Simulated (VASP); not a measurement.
# LaVSe2O (C2/m) in VASP: a series of runs, part 2 of 2

VASP 6.6.1. The steps go on from the part before.

### Step 4. Single point, PBE

Input file INCAR:

```
SYSTEM = LaVSe2O
PREC     = Accurate       ! precision mode
ENCUT    = 520            ! plane-wave cutoff, eV
EDIFF    = 1E-6           ! SCF threshold, eV
ISMEAR   = 0              ! smearing method
SIGMA    = 0.15           ! smearing width, eV
LREAL    = .FALSE.        ! projectors in reciprocal space
LASPH    = .TRUE.         ! aspherical terms in the spheres
NELM     = 100            ! most SCF steps
ALGO     = Normal         ! electronic algorithm
ISIF     = 2              ! what is computed and relaxed
LWAVE    = .FALSE.        ! write WAVECAR
LCHARG   = .FALSE.        ! write CHGCAR
GGA      = PE             ! functional
NBANDS   = 53             ! bands
```

Input file KPOINTS:

```
Automatic mesh
0
G
  5 5 2
  0 0 0
```

Input file POSCAR:

```
LaVSe2O
1.0
    0.0000000000      3.9342100000      0.0000000000
    5.9290570000     -1.9671050000      0.0000000000
    0.0285820000      0.0000000000     -8.5415690000
La Se V O
2 4 2 2
Direct
    0.2303200000      0.4606400000      0.8020700000
    0.7696800000      0.5393600000      0.1979300000
    0.9530700000      0.9061400000      0.8005600000
    0.0469300000      0.0938600000      0.1994400000
    0.6406800000      0.2813600000      0.5351700000
    0.3593200000      0.7186400000      0.4648300000
    0.5000000000      0.0000000000      0.0000000000
    0.0000000000      0.0000000000      0.5000000000
    0.6629000000      0.3258000000      0.9418000000
    0.3371000000      0.6742000000      0.0582000000
```

Potentials or basis: VASP PAW PBE potentials, release 64 (La, Se, V_sv, O).

The run is started by

```
$ cat potpaw_PBE.64/La/POTCAR potpaw_PBE.64/Se/POTCAR potpaw_PBE.64/V_sv/POTCAR potpaw_PBE.64/O/POTCAR > POTCAR
$ mpirun -np 1 vasp_std > vasp.out
```

OUTCAR:

```text
SYSTEM = LaVSe2O
   PREC = Accurate
   ENCUT = 520
   EDIFF = 1E-6
   ISMEAR = 0
   LREAL = .FALSE.
   LASPH = .TRUE.
   NELM = 100
   ISIF = 2
   GGA = PE

 ion  position               nearest neighbor table
   1  0.230  0.461  0.802-   9 2.43   9 2.43  10 2.53   5 3.20   5 3.20
   2  0.770  0.539  0.198-  10 2.43  10 2.43   9 2.53   6 3.20   6 3.20
   3  0.953  0.906  0.801-   8 2.63   7 2.66   7 2.66
   4  0.047  0.094  0.199-   8 2.63   7 2.66   7 2.66
   5  0.641  0.281  0.535-   8 2.60   8 2.60   1 3.20   1 3.20
   6  0.359  0.719  0.465-   8 2.60   8 2.60   2 3.20   2 3.20
   7  0.500  0.000  0.000-   9 1.99  10 1.99   3 2.66   4 2.66   4 2.66   3 2.66
   8  0.000  0.000  0.500-   5 2.60   6 2.60   5 2.60   6 2.60   4 2.63   3 2.63
   9  0.663  0.326  0.942-   7 1.99   1 2.43   1 2.43   2 2.53
  10  0.337  0.674  0.058-   7 1.99   2 2.43   2 2.43   1 2.53

  LATTYP: Found a base centered monoclinic cell.
 ALAT       =    11.8581140000
 B/A-ratio  =     0.3317736699
 C/A-ratio  =     0.7203183256
 COS(beta)  =    -0.0033462049

  Lattice vectors:

 A1 = (  -5.9290570000,  -1.9671050000,   0.0000000000)
 A2 = (  -5.9290570000,   1.9671050000,   0.0000000000)
[... 197 lines left out ...]
      3     -32.4420      2.00000
      4     -31.9072      2.00000
      5     -31.8645      2.00000
      6     -31.7586      2.00000
[... 997 lines left out ...]
     52       8.9620      0.00000
     53       8.9946      0.00000

------------------------ aborting loop because EDIFF is reached ----------------------------------------

  FORCE on cell =-STRESS in cart. coord.  units (eV):
  Direction    XX          YY          ZZ          XY          YZ          ZX
  --------------------------------------------------------------------------------------
  -------------------------------------------------------------------------------------
  Total       -6.2665900     -5.4616243     -4.6645566      0.0000000      0.0000000      0.0657581
  in kB      -50.3919364    -43.9189131    -37.5094012      0.0000000      0.0000000      0.5287845
  external PRESSURE =     -43.9400836 kB  Pullay stress =       0.0000000 kB

 VOLUME and BASIS-vectors are now :
 -----------------------------------------------------------------------------
  energy-cutoff  :      520.00
  volume of cell :      199.24
      direct lattice vectors                 reciprocal lattice vectors
     0.000000000  3.934210000  0.000000000     0.084330442  0.254180636  0.000282189
     5.929057000 -1.967105000  0.000000000     0.168660885  0.000000000  0.000564377
     0.028582000  0.000000000 -8.541569000     0.000000000  0.000000000 -0.117074509

 POSITION                                       TOTAL-FORCE (eV/Angst)
 -----------------------------------------------------------------------------------
      2.75409      0.00000     -6.85094        -0.074623     -0.000000     -0.039936
      3.20355      1.96710     -1.69063         0.074623      0.000000      0.039936
      5.39544      1.96710     -6.83804         0.217900      0.000000      0.117343
      0.56220      0.00000     -1.70353        -0.217900     -0.000000     -0.117343
      1.68350      1.96711     -4.57119        -0.301241      0.000000      0.034907
      4.27414     -0.00000     -3.97038         0.301241     -0.000000     -0.034907
      0.00000      1.96711      0.00000        -0.000000      0.000000      0.000000
      0.01429      0.00000     -4.27078        -0.000000     -0.000000      0.000000
      1.95861      1.96711     -8.04445        -0.411218     -0.000000     -0.038101
      3.99903      0.00000     -0.49712         0.411218      0.000000      0.038101
 -----------------------------------------------------------------------------------
    total drift:                                0.000000      0.000000     -0.000000

  FREE ENERGIE OF THE ION-ELECTRON SYSTEM (eV)
  ---------------------------------------------------
  free  energy   TOTEN  =       -69.5838935245 eV

  energy  without entropy=      -69.3873894958  energy(sigma->0) =      -69.48564151
```

OSZICAR:

```text
N       E                     dE             d eps       ncg     rms          rms(c)
DAV:   1     0.113579224282E+04    0.11358E+04   -0.36922E+04  2116   0.210E+03
DAV:   2     0.178444287124E+03   -0.95735E+03   -0.91166E+03  2068   0.497E+02
DAV:   3    -0.466047059778E+02   -0.22505E+03   -0.21481E+03  2464   0.222E+02
[... 14 lines left out ...]
DAV:  18    -0.695838994615E+02   -0.82297E-04   -0.17195E-03  3312   0.198E-01    0.401E-02
DAV:  19    -0.695838959434E+02    0.35181E-05   -0.29055E-04  3008   0.791E-02    0.251E-02
DAV:  20    -0.695838952060E+02    0.73741E-06   -0.31096E-05  2968   0.341E-02    0.124E-02
DAV:  21    -0.695838940739E+02    0.11321E-05   -0.71334E-06  2688   0.139E-02    0.628E-03
DAV:  22    -0.695838935245E+02    0.54941E-06   -0.14230E-06  1560   0.881E-03
   1 F= -.69583894E+02 E0= -.69485642E+02  d E =-.196504E+00
```

Run time: 3.9 min. Hardware: 1 thread of Intel Xeon 6975P-C (Granite Rapids), shared host; peak memory 0.41 GiB.

Results:

```yaml
Free_energy: -69.5839 eV
Pressure: -4.4 GPa
Largest_force: 0.413 eV/Å
Band_gap_on_the_k_mesh: zero (band 42 reaches 7.11 eV, above the bottom of band 43 at 6.74 eV)
```

Forces in eV/Å, atoms in the order of the input:
```
La  -0.075  0.000 -0.040
La   0.075  0.000  0.040
Se   0.218  0.000  0.117
Se  -0.218  0.000 -0.117
Se  -0.301  0.000  0.035
Se   0.301  0.000 -0.035
V    0.000  0.000  0.000
V    0.000  0.000  0.000
O   -0.411  0.000 -0.038
O    0.411  0.000  0.038
```

Stress tensor (GPa, compression positive):
```
-5.04  0.00  0.05
 0.00 -4.39  0.00
 0.05  0.00 -3.75
```

Caveat: the k points lie up to 0.37 Å⁻¹ apart; spin-orbit coupling is left out, which moves the levels of the heavy elements; the run has no spin polarisation; semilocal functionals often make such compounds metallic where correlation or magnetic order opens a gap, which also shifts bond lengths. With open d or f shells a metallic result of PBE can be an artefact of self-interaction; +U or a hybrid may open a gap.
